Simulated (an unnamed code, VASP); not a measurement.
# Ge: VASP beside the unnamed code

The input INCAR:

```
PREC = Accurate
ENCUT = 410
EDIFF = 1E-8
ISMEAR = -1
SIGMA = 0.05
LREAL = False
LASPH = True
NELM = 120
ALGO = Normal
ISIF = 2
LWAVE = False
LCHARG = False
GGA = PE
LEFG = True
NBANDS = 21
GGA_COMPAT = False
```

File KPOINTS:

```
Automatic mesh
0
Gamma
  10 10 10
```

File POSCAR:

```
Ge
1.0
    0.0000000000      2.8853454000      2.8287700000
    2.8853454000      0.0000000000      2.8287700000
    2.8853454000      2.8853454000      0.0000000000
Ge
2
Direct
    0.5000000000      0.5000000000      0.5000000000
    0.7500000000      0.7500000000      0.7500000000
```

Input for the unnamed code:

```yaml
crystal:
  lattice:
    - [0.0, 2.8853454, 2.82877]
    - [2.8853454, 0.0, 2.82877]
    - [2.8853454, 2.8853454, 0.0]
  atoms:
    - { symbol: Ge, position: [0.5, 0.5, 0.5] }
    - { symbol: Ge, position: [0.75, 0.75, 0.75] }
kpoints:
  mp_grid: { grid: [10, 10, 10] }
scf:
  occupations: { method: fermi_dirac, width: 0.05 }
hamiltonian:
  xc: pbe
  pseudopotentials: { kind: paw }
output:
  forces: true
  stress: true
  eigenvalues: true
  efg: { contact_densities: true }
```

Change from the starting cell: equal xx and yy strain of +2 %, PAW files.

Alike in both runs: task electric field gradients; functional PBE; k mesh 10 × 10 × 10; occupations fermi-dirac, width 0.05 eV; no spin polarisation.

|  | VASP | unnamed code |
| --- | --- | --- |
| version | VASP 6.6.1 | unnamed code |
| potentials or method | VASP PAW PBE potentials, release 64 (Ge_d) | PAW with the unnamed code's default frozen-core files, scalar-relativistic |
| plane-wave cutoff (eV) | 410 | 420 |
| valence electrons in the cell | 28 | 28 |

The unnamed code gave:

* size of Vzz on the site where it differs most (V/Å²): 1.4

Estimate VASP's values.

size of Vzz on the site where it differs most (V/Å²): 1.2.

Cost of the runs:

|  | VASP | unnamed code |
| --- | --- | --- |
| wall time | not given | 5.1 s |
| run on | 1 core | 1 thread |
| processor | Intel Xeon 8259CL | Arm Neoverse V2 |
| launch command | `mpirun -np 1 vasp_std > vasp.out` | `dft run input.yaml --threads 1 --pin off --max-ram 3072MiB --backend cpu --events-out ev --progress --plain --runs-dir out` |

Each time is that of a single run on a host shared with other jobs, which can slow it. A run may also have computed things that aren't shown. The unnamed code was a development build.
